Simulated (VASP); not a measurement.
# PtS2 in VASP: single point with HSE06

Aim: the single point of PtS2 with HSE06.

All numbers are computed with VASP 6.6.1; they aren't measurements. Logs are shortened: lines on timing, memory, paths and dates and some standing lists are left out, and cuts for length are marked.

## (1) The cell of the first run

The cell holds a slab with vacuum, 3 atoms: a = 3.503 Å, b = 3.529 Å, c = 29.685 Å, α = 90.00°, β = 90.00°, γ = 119.75°.

## (2) Single point, HSE06 (uniaxial x strain -1.0%)

Input file POSCAR:

```
PtS2
1.0
    3.5026231944      0.0000000000      0.0000000000
   -1.7513115972      3.0640006729      0.0000000000
    0.0000000000      0.0000000000     29.6849614792
Pt S
1 2
Direct
    0.0000000000      0.0000000000      0.3031838194
    0.3322708528      0.6645417055      0.3452684265
    0.6677291472      0.3354582945      0.2610992123
```

Input file INCAR.step1:

```
SYSTEM = PtS2
PREC = Accurate
ENCUT = 400
EDIFF = 1E-5
ISMEAR = 0
SIGMA = 0.01
LREAL = .FALSE.
LASPH = .TRUE.
NELM = 120
ALGO = Normal
ISIF = 2
LWAVE = .TRUE.
LCHARG = .FALSE.
LDIPOL = .TRUE.
IDIPOL = 3
DIPOL = 0.5 0.5 0.303
NBANDS = 18
GGA = PE
GGA_COMPAT = .FALSE.
NELMDL = -8
```

Input file INCAR.step2:

```
SYSTEM = PtS2
PREC = Accurate
ENCUT = 400
EDIFF = 1E-6
ISMEAR = 0
SIGMA = 0.01
LREAL = .FALSE.
LASPH = .TRUE.
NELM = 120
ALGO = Normal
ISIF = 2
LWAVE = .FALSE.
LCHARG = .FALSE.
LDIPOL = .TRUE.
IDIPOL = 3
DIPOL = 0.5 0.5 0.303
GGA = PE
LHFCALC = .TRUE.
HFSCREEN = 0.2079
PRECFOCK = Normal
NBANDS = 18
ISTART = 1
GGA_COMPAT = .FALSE.
```

Input file KPOINTS:

```
Automatic mesh
0
G
  6 6 1
  0 0 0
```

Potentials or basis: VASP PAW PBE potentials, release 64 (Pt, S).

The run is started by

```sh
cat potpaw_PBE.64/Pt/POTCAR potpaw_PBE.64/S/POTCAR > POTCAR
cp INCAR.step1 INCAR
mpirun -np 1 vasp_std > vasp.out
cp INCAR.step2 INCAR
mpirun -np 1 vasp_std > vasp.out
```

OUTCAR:

```text
SYSTEM = PtS2
   PREC = Accurate
   ENCUT = 400
   EDIFF = 1E-6
   ISMEAR = 0
   LREAL = .FALSE.
   LASPH = .TRUE.
   NELM = 120
   ISIF = 2
   GGA = PE
   LHFCALC = .TRUE.
   HFSCREEN = 0.2079
   PRECFOCK = Normal
   ISTART = 1

 ion  position               nearest neighbor table
   1  0.000  0.000  0.303-   3 2.38   2 2.38   3 2.38   2 2.38   3 2.39   2 2.39
   2  0.332  0.665  0.345-   1 2.38   1 2.38   1 2.39
   3  0.668  0.335  0.261-   1 2.38   1 2.38   1 2.39

  LATTYP: Found a base centered orthorhombic cell.
 ALAT       =     3.5026231944
 B/A-ratio  =     1.7495462702
 C/A-ratio  =     8.4750656384

  Lattice vectors:

 A1 = (   1.7513115972,  -3.0640006729,   0.0000000000)
 A2 = (   1.7513115972,   3.0640006729,   0.0000000000)
 A3 = (   0.0000000000,   0.0000000000,  29.6849614792)

Analysis of symmetry for initial positions (statically):
=====================================================================
 Subroutine PRICEL returns:
 Original cell was already a primitive cell.

 Routine SETGRP: Setting up the symmetry group for a
 base centered orthorhombic supercell.

 Subroutine GETGRP returns: Found  4 space group operations
 (whereof  2 operations were pure point group operations)
 out of a pool of  8 trial point group operations.

The static configuration has the point symmetry C_1h.
 The point group associated with its full space group is C_2h.

Analysis of symmetry for dynamics (positions and initial velocities):
=====================================================================
 Subroutine PRICEL returns:
 Original cell was already a primitive cell.

 Routine SETGRP: Setting up the symmetry group for a
 base centered orthorhombic supercell.

 Subroutine GETGRP returns: Found  4 space group operations
 (whereof  2 operations were pure point group operations)
 out of a pool of  8 trial point group operations.

The dynamic configuration has the point symmetry C_1h.
 The point group associated with its full space group is C_2h.

 Subroutine INISYM returns: Found  4 space group operations
 (whereof  2 operations are pure point group operations),
 and found     1 'primitive' translations

----------------------------------------------------------------------------------------

                                     Primitive cell

  volume of cell :     318.5802

  direct lattice vectors                    reciprocal lattice vectors
     3.502623194  0.000000000  0.000000000     0.285500308  0.163185343  0.000000000
    -1.751311597  3.064000673  0.000000000     0.000000000  0.326370686  0.000000000
     0.000000000  0.000000000 29.684961479     0.000000000  0.000000000  0.033687091

  length of vectors
     3.502623194  3.529191470 29.684961479     0.328846289  0.326370686  0.033687091

  position of ions in fractional coordinates (direct lattice)
     0.000000000  0.000000000  0.303183819
     0.332270853  0.664541705  0.345268426
     0.667729147  0.335458295  0.261099212

  ion indices of the primitive-cell ions
   primitive index   ion index
                 1           1
                 2           2
                 3           3

----------------------------------------------------------------------------------------

 KPOINTS: Automatic mesh

Automatic generation of k-mesh.
 Grid dimensions read from file:
 generate k-points for:    6    6    1

 Generating k-lattice:

  Cartesian coordinates                     Fractional coordinates (reciprocal lattice)
     0.047583385  0.027197557  0.000000000     0.166666667  0.000000000  0.000000000
     0.000000000  0.054395114  0.000000000     0.000000000  0.166666667  0.000000000
     0.000000000  0.000000000  0.033687091     0.000000000  0.000000000  1.000000000

  Length of vectors
     0.054807715  0.054395114  0.033687091

  Shift w.r.t. Gamma in fractional coordinates (k-lattice)
     0.000000000  0.000000000  0.000000000

 Subroutine IBZKPT returns following result:
 ===========================================

 Found     13 irreducible k-points:

 Following reciprocal coordinates:
            Coordinates               Weight
  0.000000  0.000000  0.000000      1.000000
  0.166667  0.000000  0.000000      4.000000
  0.333333  0.000000  0.000000      4.000000
  0.500000  0.000000  0.000000      2.000000
  0.000000  0.166667  0.000000      2.000000
  0.166667  0.166667  0.000000      4.000000
  0.333333  0.166667  0.000000      4.000000
  0.500000  0.166667  0.000000      4.000000
 -0.333333  0.166667  0.000000      2.000000
  0.000000  0.333333  0.000000      2.000000
  0.166667  0.333333  0.000000      4.000000
  0.333333  0.333333  0.000000      2.000000
  0.000000  0.500000  0.000000      1.000000
   k-points           NKPTS =     13   k-points in BZ     NKDIM =     36   number of bands    NBANDS=     18
   number of dos      NEDOS =    301   number of ions     NIONS =      3
   total plane-waves  NPLWV = 112896
   dimension x,y,z NGX =    24 NGY =   24 NGZ =  196
   dimension x,y,z NGXF=    48 NGYF=   48 NGZF=  392
   ions per type =               1   2
   NGX,Y,Z   is equivalent  to a cutoff of  11.39, 11.31, 10.98 a.u.
   NGXF,Y,Z  is equivalent  to a cutoff of  22.78, 22.61, 21.95 a.u.
 SYSTEM =  PtS2
   PREC   = accura    normal or accurate (medium, high low for compatibility)
   ISTART =      1    job   : 0-new  1-cont  2-samecut
   ICHARG =      0    charge: 1-file 2-atom 10-const
   ISPIN  =      1    spin polarized calculation?
   LNONCOLLINEAR =      F non collinear calculations
   LSORBIT =      F    spin-orbit coupling
   LASPH  =      T    aspherical Exc in radial PAW
   ENCUT  =  400.0 eV  29.40 Ry    5.42 a.u.   5.71  5.76 48.41*2*pi/ulx,y,z
   NELM   =    120;   NELMIN=  2; NELMDL=  0     # of ELM steps
   EDIFF  = 0.1E-05   stopping-criterion for ELM
   LREAL  =      F    real-space projection
   EDIFFG = 0.1E-04   stopping-criterion for IOM
   NSW    =      0    number of steps for IOM
   IBRION =     -1    ionic relax: 0-MD 1-quasi-New 2-CG
   NFREE  =      0    steps in history (QN), initial steepest desc. (CG)
   ISIF   =      2    stress and relaxation
   ISYM   =      3    0-nonsym 1-usesym 2-fastsym
   POTIM  = 0.5000    time-step for ionic-motion
   TEBEG  =    0.0;   TEEND  =   0.0 temperature during run
   PSTRESS=    0.0 pullay stress
   NELECT =      22.0000    total number of electrons
   NUPDOWN=      -1.0000    fix difference up-down
   EMIN   =  10.00;   EMAX   =-10.00  energy-range for DOS
   EFERMI =   0.00;   METHOD = LEGACY
   ISMEAR =     0;   SIGMA  =   0.01  broadening in eV -4-tet -1-fermi 0-gaus
   EFERMI_NEDOS =   21; number of points for ismear=-14 and -15
   IALGO  =     38    algorithm
   IMIX   =      1    mixing-type and parameters
     AMIX     =   0.40;   BMIX     =  1.00
     AMIX_MAG =   1.60;   BMIX_MAG =  1.00
  volume/ion in A,a.u.               =     106.19       716.63
  Fermi-wavevector in a.u.,A,eV,Ry     =   0.671650  1.269234  6.137769  0.451113
  Thomas-Fermi vector in A             =   1.747533
   LORBIT       =      0    0 simple, 1 ext, 2 COOP (PROOUT), +10 PAW based schemes
   GGA     = PE    functional components
   LHFCALC =     T    Hartree Fock is set to
   PRECFOCK=normal    Normal, Fast or Accurate (Low or Medium for compatibility)
   ENCUT4O =  -1.0   cutoff for four orbital integrals eV
   NKREDX  =     1    reduce k-point grid by
   NKREDY  =     1    reduce k-point grid by
   NKREDZ  =     1    reduce k-point grid by
   AEXX    =    0.2500 exact exchange contribution
   HFSCREEN=    0.2079 screening length (either q_TF or 0.3 A-1)
   HFSCREENC=   0.2079 screening length for correlation (either q_TF or 0.3 A-1)
   ENCUTFOCK=  -1.0 apply spherical cutoff to Coloumb kernel
   IVDW    =     0    specifies the selected vdW correction
   LEPSILON=     F    determine dielectric tensor
   LRPA    =     F    only Hartree local field effects (RPA)
 non-spin polarized calculation
 Gauss-broadening in eV      SIGMA  =   0.01
  energy-cutoff  :      400.00
  volume of cell :      318.58
 maximum number of plane-waves:      5832
  NGX = 18; NGY = 18; NGZ =160

 number of electron      21.9999992 magnetization

 dipolmoment           0.000000      0.000000     -0.000006 electrons x Angstroem

 Free energy of the ion-electron system (eV)
  ---------------------------------------------------
  ext. energy  EPLUGINS =         0.00000000
  ---------------------------------------------------
  free energy    TOTEN  =       -18.69358750 eV

  energy without entropy =      -18.69358750  energy(sigma->0) =      -18.69358750

 E-fermi :  -4.8649     XC(G=0):  -1.8952

 val. band max:       -4.9228751130   @ k =  -0.3333   0.1667   0.0000
 cond. band min:      -1.9880469714   @ k =   0.0000   0.1667   0.0000
 fundamental gap:      2.9348281416
 Fermi energy:        -4.8648671426

 k-point     1 :       0.0000    0.0000    0.0000
  band No.  band energies     occupation
      1     -20.3414      2.00000
      2     -17.9353      2.00000
      3     -10.9896      2.00000
      4     -10.9503      2.00000
      5     -10.9451      2.00000
      6      -8.4800      2.00000
[... 10 lines left out ...]
     17       2.2819      0.00000
     18       2.5715      0.00000

 k-point     2 :       0.1667    0.0000    0.0000
  band No.  band energies     occupation
      1     -19.9602      2.00000
      2     -18.0056      2.00000
      3     -10.9782      2.00000
      4     -10.7351      2.00000
      5     -10.5905      2.00000
      6      -8.9240      2.00000
[... 10 lines left out ...]
     17       2.9317      0.00000
     18       3.3066      0.00000

 k-point     3 :       0.3333    0.0000    0.0000
  band No.  band energies     occupation
      1     -19.0509      2.00000
      2     -18.1322      2.00000
      3     -11.2081      2.00000
      4     -10.3941      2.00000
      5     -10.0513      2.00000
      6      -9.5623      2.00000
[... 10 lines left out ...]
     17       3.9391      0.00000
     18       4.0762      0.00000

 k-point     4 :       0.5000    0.0000    0.0000
  band No.  band energies     occupation
      1     -18.5611      2.00000
      2     -18.0836      2.00000
      3     -11.9921      2.00000
      4     -10.3751      2.00000
      5      -9.6040      2.00000
      6      -9.0507      2.00000
[... 10 lines left out ...]
     17       5.2319      0.00000
     18       5.7104      0.00000

 k-point     5 :       0.0000    0.1667    0.0000
  band No.  band energies     occupation
      1     -19.9667      2.00000
      2     -18.0078      2.00000
      3     -10.9939      2.00000
      4     -10.7052      2.00000
      5     -10.5995      2.00000
      6      -8.9514      2.00000
[... 10 lines left out ...]
     17       2.9242      0.00000
     18       3.3270      0.00000

 k-point     6 :       0.1667    0.1667    0.0000
  band No.  band energies     occupation
      1     -19.3106      2.00000
      2     -18.1134      2.00000
      3     -10.8433      2.00000
      4     -10.5733      2.00000
      5     -10.1290      2.00000
      6      -9.3215      2.00000
[... 76 lines left out ...]
 k-point    10 :       0.0000    0.3333    0.0000
  band No.  band energies     occupation
      1     -19.0686      2.00000
      2     -18.1445      2.00000
      3     -11.2295      2.00000
      4     -10.3574      2.00000
      5     -10.0395      2.00000
      6      -9.5780      2.00000
[... 10 lines left out ...]
     17       3.9250      0.00000
     18       4.0929      0.00000

 k-point    11 :       0.1667    0.3333    0.0000
  band No.  band energies     occupation
      1     -18.5166      2.00000
      2     -18.1911      2.00000
      3     -11.4345      2.00000
      4     -10.5538      2.00000
      5      -9.7027      2.00000
      6      -9.1720      2.00000
[... 10 lines left out ...]
     17       5.0418      0.00000
     18       5.2736      0.00000

 k-point    12 :       0.3333    0.3333    0.0000
  band No.  band energies     occupation
      1     -18.2198      2.00000
      2     -18.1865      2.00000
      3     -10.7411      2.00000
      4     -10.6867      2.00000
      5     -10.6832      2.00000
      6      -8.8137      2.00000
[... 10 lines left out ...]
     17       5.6833      0.00000
     18       5.9383      0.00000

 k-point    13 :       0.0000    0.5000    0.0000
  band No.  band energies     occupation
      1     -18.5588      2.00000
      2     -18.1329      2.00000
      3     -11.9970      2.00000
      4     -10.3276      2.00000
      5      -9.6081      2.00000
      6      -9.0473      2.00000
[... 10 lines left out ...]
     17       5.2214      0.00000
     18       5.6671      0.00000

------------------------ aborting loop because EDIFF is reached ----------------------------------------

 vacuum level on the upper side and lower side of the slab       (xc-potential included)        -0.041        -0.041

  FORCE on cell =-STRESS in cart. coord.  units (eV):
  Direction    XX          YY          ZZ          XY          YZ          ZX
  --------------------------------------------------------------------------------------
  -------------------------------------------------------------------------------------
  Total       -0.3495087     -0.8489524     -0.8696855      0.0000000     -0.0010193      0.0000000
  in kB       -1.7577203     -4.2694818     -4.3737507      0.0000000     -0.0051261      0.0000000
  external PRESSURE =      -3.4669842 kB  Pullay stress =       0.0000000 kB

 VOLUME and BASIS-vectors are now :
 -----------------------------------------------------------------------------
  energy-cutoff  :      400.00
  volume of cell :      318.58
      direct lattice vectors                 reciprocal lattice vectors
     3.502623194  0.000000000  0.000000000     0.285500308  0.163185343  0.000000000
    -1.751311597  3.064000673  0.000000000     0.000000000  0.326370686  0.000000000
     0.000000000  0.000000000 29.684961479     0.000000000  0.000000000  0.033687091

 POSITION                                       TOTAL-FORCE (eV/Angst)
 -----------------------------------------------------------------------------------
      0.00000      0.00000      9.00000         0.000000      0.000000      0.000000
      0.00000      2.03616     10.24928         0.000000     -0.000612     -0.336692
      1.75131      1.02784      7.75072         0.000000      0.000612      0.336692
 -----------------------------------------------------------------------------------
    total drift:                                0.000000      0.000001     -0.000138

  FREE ENERGIE OF THE ION-ELECTRON SYSTEM (eV)
  ---------------------------------------------------
  free  energy   TOTEN  =       -18.6935875040 eV

  energy  without entropy=      -18.6935875040  energy(sigma->0) =      -18.69358750

 vacuum level on the upper side and lower side of the slab         2.058         2.058
```

Wall time 22 min (1 thread of Intel Xeon Platinum 8488C (Sapphire Rapids), shared host); peak memory 0.48 GiB.

Results:

| Item | Value |
| --- | --- |
| Free energy | -18.6936 eV |
| Largest force | 0.337 eV/Å |
| Band gap on the k mesh | 2.93 eV (least direct gap 2.98 eV) |

Forces in eV/Å, atoms in the order of the input:
```
Pt   0.000  0.000  0.000
S    0.000 -0.001 -0.337
S    0.000  0.001  0.337
```

Caveat: the cell differs from its parent crystal (uniaxial x strain -1.0%); the PAW data sets were made with another functional, which shifts forces and pressure a little; spin-orbit coupling is left out, which moves the levels of the heavy elements.
